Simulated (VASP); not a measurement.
# GaN (F-43m) in VASP: single point with LDA

Aim: the single point of GaN with LDA.

All numbers are computed with VASP 6.6.1; they aren't measurements. Logs are shortened: lines on timing, memory, paths and dates and some standing lists are left out, and cuts for length are marked.

### Step 1. The cell of the first run

The structure is cubic, space group F-43m (No. 216). Conventional cell: a = 4.455 Å, b = 4.455 Å, c = 4.455 Å, α = 90.00°, β = 90.00°, γ = 90.00°. Within 2.6 Å of Ga (site symmetry -43m) lie 4 N at 1.93 Å. N (site symmetry -43m) has 4 Ga at 1.93 Å within 2.6 Å.

### Step 2. Single point, LDA

Input file INCAR:

```
SYSTEM = GaN
PREC     = Accurate       ! precision mode
ENCUT    = 1330           ! plane-wave cutoff, eV
EDIFF    = 1E-6           ! SCF threshold, eV
ISMEAR   = -1             ! smearing method
SIGMA    = 0.08           ! smearing width, eV
LREAL    = .False.        ! projectors in reciprocal space
LASPH    = .True.         ! aspherical terms in the spheres
NELM     = 120            ! most SCF steps
ALGO     = Normal         ! electronic algorithm
ISIF     = 2              ! what is computed and relaxed
LWAVE    = .False.        ! write WAVECAR
LCHARG   = .False.        ! write CHGCAR
NBANDS   = 16             ! bands
GGA_COMPAT= .False.
```

Input file KPOINTS:

```
Automatic mesh
0
Gamma
  16 16 16
  0 0 0
```

Input file POSCAR:

```
GaN
1.0
    0.0000000000      2.2277052402      2.2277052402
    2.2277052402      0.0000000000      2.2277052402
    2.2277052402      2.2277052402      0.0000000000
Ga N
1 1
Direct
    0.0000000000      0.0000000000      0.0000000000
    0.2500000000      0.2500000000      0.2500000000
```

Potentials or basis: VASP PAW LDA potentials, release 64 (Ga_d, N_h).

On the command line:

```
$ cat potpaw_LDA.64/Ga_d/POTCAR potpaw_LDA.64/N_h/POTCAR > POTCAR
$ mpirun -np 1 vasp_std > vasp.out
```

OUTCAR:

```text
SYSTEM = GaN
   PREC = Accurate
   ENCUT = 1330
   EDIFF = 1E-6
   ISMEAR = -1
   LREAL = .False.
   LASPH = .True.
   NELM = 120
   ISIF = 2

 ion  position               nearest neighbor table
   1  0.000  0.000  0.000-   2 1.93   2 1.93   2 1.93   2 1.93
   2  0.250  0.250  0.250-   1 1.93   1 1.93   1 1.93   1 1.93

  LATTYP: Found a face centered cubic cell.
 ALAT       =     4.4554104804

  Lattice vectors:

 A1 = (   0.0000000000,   2.2277052402,   2.2277052402)
 A2 = (   2.2277052402,   0.0000000000,   2.2277052402)
 A3 = (   2.2277052402,   2.2277052402,   0.0000000000)

Analysis of symmetry for initial positions (statically):
=====================================================================
 Subroutine PRICEL returns:
 Original cell was already a primitive cell.

 Routine SETGRP: Setting up the symmetry group for a
 face centered cubic supercell.

 Subroutine GETGRP returns: Found 24 space group operations
 (whereof 24 operations were pure point group operations)
 out of a pool of 48 trial point group operations.

The static configuration has the point symmetry T_d .

Analysis of symmetry for dynamics (positions and initial velocities):
=====================================================================
 Subroutine PRICEL returns:
 Original cell was already a primitive cell.

 Routine SETGRP: Setting up the symmetry group for a
 face centered cubic supercell.

 Subroutine GETGRP returns: Found 24 space group operations
 (whereof 24 operations were pure point group operations)
 out of a pool of 48 trial point group operations.

The dynamic configuration has the point symmetry T_d .

 Subroutine INISYM returns: Found 24 space group operations
 (whereof 24 operations are pure point group operations),
 and found     1 'primitive' translations

----------------------------------------------------------------------------------------

                                     Primitive cell

  volume of cell :      22.1107

  direct lattice vectors                    reciprocal lattice vectors
     0.000000000  2.227705240  2.227705240    -0.224446211  0.224446211  0.224446211
     2.227705240  0.000000000  2.227705240     0.224446211 -0.224446211  0.224446211
     2.227705240  2.227705240  0.000000000     0.224446211  0.224446211 -0.224446211

  length of vectors
     3.150450964  3.150450964  3.150450964     0.388752241  0.388752241  0.388752241

  position of ions in fractional coordinates (direct lattice)
     0.000000000  0.000000000  0.000000000
     0.250000000  0.250000000  0.250000000

  ion indices of the primitive-cell ions
   primitive index   ion index
                 1           1
                 2           2

----------------------------------------------------------------------------------------

 KPOINTS: Automatic mesh

Automatic generation of k-mesh.
 Grid dimensions read from file:
 generate k-points for:   16   16   16

 Generating k-lattice:

  Cartesian coordinates                     Fractional coordinates (reciprocal lattice)
    -0.014027888  0.014027888  0.014027888     0.062500000  0.000000000  0.000000000
     0.014027888 -0.014027888  0.014027888     0.000000000  0.062500000  0.000000000
     0.014027888  0.014027888 -0.014027888     0.000000000  0.000000000  0.062500000

  Length of vectors
     0.024297015  0.024297015  0.024297015

  Shift w.r.t. Gamma in fractional coordinates (k-lattice)
     0.000000000  0.000000000  0.000000000

 Subroutine IBZKPT returns following result:
 ===========================================

 Found    145 irreducible k-points:

 Following reciprocal coordinates:
            Coordinates               Weight
  0.000000  0.000000  0.000000      1.000000
  0.062500  0.000000  0.000000      8.000000
  0.125000  0.000000  0.000000      8.000000
  0.187500  0.000000  0.000000      8.000000
  0.250000  0.000000  0.000000      8.000000
  0.312500  0.000000  0.000000      8.000000
[... 16 lines left out ...]
 -0.125000  0.062500  0.000000     24.000000
 -0.062500  0.062500  0.000000     12.000000
 [... further k-points ...]
   k-points           NKPTS =    145   k-points in BZ     NKDIM =    145   number of bands    NBANDS=     16
   number of dos      NEDOS =    301   number of ions     NIONS =      2
   total plane-waves  NPLWV =  64000
   dimension x,y,z NGX =    40 NGY =   40 NGZ =   40
   dimension x,y,z NGXF=    80 NGYF=   80 NGZF=   80
   ions per type =               1   1
   NGX,Y,Z   is equivalent  to a cutoff of  21.11, 21.11, 21.11 a.u.
   NGXF,Y,Z  is equivalent  to a cutoff of  42.22, 42.22, 42.22 a.u.
 SYSTEM =  GaN
   PREC   = accura    normal or accurate (medium, high low for compatibility)
   ISTART =      0    job   : 0-new  1-cont  2-samecut
   ICHARG =      2    charge: 1-file 2-atom 10-const
   ISPIN  =      1    spin polarized calculation?
   LNONCOLLINEAR =      F non collinear calculations
   LSORBIT =      F    spin-orbit coupling
   LASPH  =      T    aspherical Exc in radial PAW
   ENCUT  = 1330.0 eV  97.75 Ry    9.89 a.u.   9.37  9.37  9.37*2*pi/ulx,y,z
   NELM   =    120;   NELMIN=  2; NELMDL= -5     # of ELM steps
   EDIFF  = 0.1E-05   stopping-criterion for ELM
   LREAL  =      F    real-space projection
   EDIFFG = 0.1E-04   stopping-criterion for IOM
   NSW    =      0    number of steps for IOM
   IBRION =     -1    ionic relax: 0-MD 1-quasi-New 2-CG
   NFREE  =      0    steps in history (QN), initial steepest desc. (CG)
   ISIF   =      2    stress and relaxation
   ISYM   =      2    0-nonsym 1-usesym 2-fastsym
   POTIM  = 0.5000    time-step for ionic-motion
   TEBEG  =    0.0;   TEEND  =   0.0 temperature during run
   PSTRESS=    0.0 pullay stress
   NELECT =      18.0000    total number of electrons
   NUPDOWN=      -1.0000    fix difference up-down
   EMIN   =  10.00;   EMAX   =-10.00  energy-range for DOS
   EFERMI =   0.00;   METHOD = LEGACY
   ISMEAR =    -1;   SIGMA  =   0.08  broadening in eV -4-tet -1-fermi 0-gaus
   EFERMI_NEDOS =   21; number of points for ismear=-14 and -15
   IALGO  =     38    algorithm
   IMIX   =      4    mixing-type and parameters
     AMIX     =   0.40;   BMIX     =  1.00
     AMIX_MAG =   1.60;   BMIX_MAG =  1.00
  volume/ion in A,a.u.               =      11.06        74.61
  Fermi-wavevector in a.u.,A,eV,Ry     =   1.528614  2.888662 31.792216  2.336662
  Thomas-Fermi vector in A             =   2.636349
   LORBIT       =      0    0 simple, 1 ext, 2 COOP (PROOUT), +10 PAW based schemes
   GGA     = CA    functional components
   LHFCALC =     F    Hartree Fock is set to
   AEXX    =    0.0000 exact exchange contribution
   IVDW    =     0    specifies the selected vdW correction
   LEPSILON=     F    determine dielectric tensor
   LRPA    =     F    only Hartree local field effects (RPA)
 non-spin polarized calculation
  energy-cutoff  :     1330.00
  volume of cell :       22.11
 maximum number of plane-waves:      2468
 NGX is ok and might be reduce to    40

 number of electron      18.0000001 magnetization

 Free energy of the ion-electron system (eV)
  ---------------------------------------------------
  ext. energy  EPLUGINS =         0.00000000
  ---------------------------------------------------
  free energy    TOTEN  =       -13.94723082 eV

  energy without entropy =      -13.94723080  energy(sigma->0) =      -13.94723081

 E-fermi :   6.8609     XC(G=0): -12.3189

 val. band max:        5.7378559969   @ k =   0.0000   0.0000   0.0000
 cond. band min:       7.7117059545   @ k =   0.0000   0.0000   0.0000
 fundamental gap:      1.9738499576
 Fermi energy:         6.8609479455

 k-point     1 :       0.0000    0.0000    0.0000
  band No.  band energies     occupation
      1     -10.3685      2.00000
      2      -7.8525      2.00000
      3      -7.8525      2.00000
      4      -7.8525      2.00000
      5      -7.4982      2.00000
      6      -7.4982      2.00000
[... 8 lines left out ...]
     15      24.6821      0.00000
     16      24.6821      0.00000

 k-point     2 :       0.0625    0.0000    0.0000
  band No.  band energies     occupation
      1     -10.3207      2.00000
      2      -7.8464      2.00000
      3      -7.8464      2.00000
      4      -7.8387      2.00000
      5      -7.4989      2.00000
      6      -7.4989      2.00000
[... 8 lines left out ...]
     15      23.9390      0.00000
     16      23.9390      0.00000

 k-point     3 :       0.1250    0.0000    0.0000
  band No.  band energies     occupation
      1     -10.1856      2.00000
      2      -7.8298      2.00000
      3      -7.8298      2.00000
      4      -7.7894      2.00000
      5      -7.5001      2.00000
      6      -7.5001      2.00000
[... 8 lines left out ...]
     15      23.1020      0.00000
     16      23.1020      0.00000

 k-point     4 :       0.1875    0.0000    0.0000
  band No.  band energies     occupation
      1      -9.9899      2.00000
      2      -7.8073      2.00000
      3      -7.8073      2.00000
      4      -7.6806      2.00000
      5      -7.4993      2.00000
      6      -7.4993      2.00000
[... 8 lines left out ...]
     15      22.6552      0.00000
     16      22.6552      0.00000

 k-point     5 :       0.2500    0.0000    0.0000
  band No.  band energies     occupation
      1      -9.7777      2.00000
      2      -7.7853      2.00000
      3      -7.7853      2.00000
      4      -7.4932      2.00000
      5      -7.4932      2.00000
      6      -7.4759      2.00000
[... 8 lines left out ...]
     15      22.7192      0.00000
     16      22.7192      0.00000

 k-point     6 :       0.3125    0.0000    0.0000
  band No.  band energies     occupation
      1      -9.5977      2.00000
      2      -7.7692      2.00000
      3      -7.7692      2.00000
      4      -7.4807      2.00000
      5      -7.4807      2.00000
      6      -7.1474      2.00000
[... 8 lines left out ...]
     15      23.2796      0.00000
     16      23.2796      0.00000

 k-point     7 :       0.3750    0.0000    0.0000
  band No.  band energies     occupation
      1      -9.4769      2.00000
      2      -7.7605      2.00000
      3      -7.7605      2.00000
      4      -7.4647      2.00000
      5      -7.4647      2.00000
      6      -6.7182      2.00000
[... 8 lines left out ...]
     15      24.1798      0.00000
     16      24.1798      0.00000

 k-point     8 :       0.4375    0.0000    0.0000
  band No.  band energies     occupation
      1      -9.4131      2.00000
      2      -7.7571      2.00000
      3      -7.7571      2.00000
      4      -7.4513      2.00000
      5      -7.4513      2.00000
      6      -6.3038      2.00000
[... 8 lines left out ...]
     15      25.1371      0.00000
     16      25.1371      0.00000

 k-point     9 :       0.5000    0.0000    0.0000
  band No.  band energies     occupation
      1      -9.3937      2.00000
      2      -7.7563      2.00000
      3      -7.7563      2.00000
      4      -7.4462      2.00000
      5      -7.4462      2.00000
      6      -6.1188      2.00000
[... 8 lines left out ...]
     15      25.6113      0.00000
     16      25.6113      0.00000
[... 172 lines left out ...]
 k-point    19 :      -0.3750    0.0625    0.0000
  band No.  band energies     occupation
      1      -9.4361      2.00000
      2      -7.7563      2.00000
      3      -7.7520      2.00000
      4      -7.4709      2.00000
      5      -7.4603      2.00000
      6      -6.5317      2.00000
[... 8 lines left out ...]
     15      23.8170      0.00000
     16      25.1261      0.00000

 k-point    20 :      -0.3125    0.0625    0.0000
  band No.  band energies     occupation
      1      -9.5327      2.00000
      2      -7.7609      2.00000
      3      -7.7605      2.00000
      4      -7.4900      2.00000
      5      -7.4747      2.00000
      6      -6.9715      2.00000
[... 8 lines left out ...]
     15      22.7402      0.00000
     16      24.4866      0.00000

 k-point    21 :      -0.2500    0.0625    0.0000
  band No.  band energies     occupation
      1      -9.6882      2.00000
      2      -7.7762      2.00000
      3      -7.7722      2.00000
      4      -7.5044      2.00000
      5      -7.4984      2.00000
      6      -7.3327      2.00000
[... 8 lines left out ...]
     15      21.9872      0.00000
     16      24.0282      0.00000

 k-point    22 :      -0.1875    0.0625    0.0000
  band No.  band energies     occupation
      1      -9.8876      2.00000
      2      -7.7983      2.00000
      3      -7.7906      2.00000
      4      -7.6151      2.00000
      5      -7.5104      2.00000
      6      -7.4756      2.00000
[... 8 lines left out ...]
     15      22.0902      0.00000
     16      24.0453      0.00000

 k-point    23 :      -0.1250    0.0625    0.0000
  band No.  band energies     occupation
      1     -10.0885      2.00000
      2      -7.8215      2.00000
      3      -7.8126      2.00000
      4      -7.7475      2.00000
      5      -7.5091      2.00000
      6      -7.4904      2.00000
[... 8 lines left out ...]
     15      22.3908      0.00000
     16      24.4229      0.00000

 k-point    24 :      -0.0625    0.0625    0.0000
  band No.  band energies     occupation
      1     -10.2438      2.00000
      2      -7.8392      2.00000
      3      -7.8327      2.00000
      4      -7.8150      2.00000
      5      -7.5042      2.00000
      6      -7.4953      2.00000
[... 8 lines left out ...]
     15      22.9873      0.00000
     16      24.4764      0.00000

 [... further k-points ...]

------------------------ aborting loop because EDIFF is reached ----------------------------------------

  FORCE on cell =-STRESS in cart. coord.  units (eV):
  Direction    XX          YY          ZZ          XY          YZ          ZX
  --------------------------------------------------------------------------------------
  -------------------------------------------------------------------------------------
  Total        0.1354565      0.1354565      0.1354565      0.0000000      0.0000000      0.0000000
  in kB        9.8153841      9.8153841      9.8153841      0.0000000      0.0000000      0.0000000
  external PRESSURE =       9.8153841 kB  Pullay stress =       0.0000000 kB

 VOLUME and BASIS-vectors are now :
 -----------------------------------------------------------------------------
  energy-cutoff  :     1330.00
  volume of cell :       22.11
      direct lattice vectors                 reciprocal lattice vectors
     0.000000000  2.227705240  2.227705240    -0.224446211  0.224446211  0.224446211
     2.227705240  0.000000000  2.227705240     0.224446211 -0.224446211  0.224446211
     2.227705240  2.227705240  0.000000000     0.224446211  0.224446211 -0.224446211

 POSITION                                       TOTAL-FORCE (eV/Angst)
 -----------------------------------------------------------------------------------
      0.00000      0.00000      0.00000        -0.000000      0.000000      0.000000
      1.11385      1.11385      1.11385         0.000000     -0.000000     -0.000000
 -----------------------------------------------------------------------------------
    total drift:                               -0.000000     -0.000000     -0.000000

  FREE ENERGIE OF THE ION-ELECTRON SYSTEM (eV)
  ---------------------------------------------------
  free  energy   TOTEN  =       -13.9472308244 eV

  energy  without entropy=      -13.9472307959  energy(sigma->0) =      -13.94723081
```

Wall time 3.3 min (1 thread of Intel Xeon Platinum 8259CL at 2.50GHz (Skylake/Cascade Lake), shared host); peak memory 0.35 GiB.

Results:

```
Free energy            : -13.9472 eV
Pressure               : 1.0 GPa
Band gap on the k mesh : 1.97 eV
```

Levels at points of the mesh, in eV from the valence-band top:
```csv
k point,band 7,band 8,band 9,band 10,band 11,band 12
"(0.00, 0.00, 0.00)",0.00,0.00,0.00,1.97,10.33,10.33
"(0.50, 0.00, 0.00)",-7.35,-1.02,-1.02,4.78,8.77,10.39
"(0.50, 0.50, 0.00)",-6.35,-2.86,-2.86,3.26,6.69,11.75
```
